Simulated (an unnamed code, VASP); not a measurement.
**One calculation of Li3Mn, two programs**

```
Li Mn
1.0
     4.67536    0.00000    0.00000
    -2.33768    4.04898    0.00000
     0.00000    0.00000    8.29321
Li Mn
6 2
Direct
  0.00000 0.00000 0.25000
  0.00000 0.00000 0.75000
  0.33333 0.66667 0.58450
  0.66667 0.33333 0.08450
  0.33333 0.66667 0.91550
  0.66667 0.33333 0.41550
  0.33333 0.66667 0.25000
  0.66667 0.33333 0.75000
```

Alike in both runs: functional PBE; k mesh 6 × 6 × 4; occupations gaussian, width 0.1 eV; collinear spin.

The unnamed code relaxed the structure, and its values are those at the end. VASP's run is a single point on that final structure, the one shown.

|  | VASP | unnamed code |
| --- | --- | --- |
| version | VASP 6.6.1 | unnamed code |
| potentials or method | VASP PAW PBE potentials, release 64 (Li_sv, Mn_pv), cutoff 750 eV | scalar-relativistic, plane waves, PAW |
| valence electrons in the cell | 44 | 48 |

The unnamed code gave:

| Quantity | Value |
| --- | --- |
| gap on the k mesh at the Fermi level (eV) | none |
| pressure (GPa) | 0.1 |
| net moment per atom (μB) | 1.03 |
| size of the moment on the site where the two differ most (μB) | 0.04 |

**Question.** Estimate VASP's values.

**Answer.** gap on the k mesh at the Fermi level (eV): none; pressure (GPa): 0.0; net moment per atom (μB): 1.03; size of the moment on the site where the two differ most (μB): 0.01.

Site moments also hang on the region over which each program counts them. A gap of «none» marks a metal or a gap that the smearing closes. The functional is the same, so the differences come from potentials, cutoffs and numerics. VASP's potentials hold 44 valence electrons a cell and the unnamed code's 48, so a difference there can come from the potentials and not from the codes.

Run times:

- unnamed code: 47 s of wall time on 1 thread of an Intel Xeon 6975P-C (Granite Rapids), started by `dft run input.yaml --threads 1 --pin off --max-ram 2560MiB --backend cpu --events-out ev --progress --plain --runs-dir out`.

Each time is that of a single run on a shared host, so it is rough. The unnamed code's time covers its whole relaxation, of 7 steps. The unnamed code was a development build.
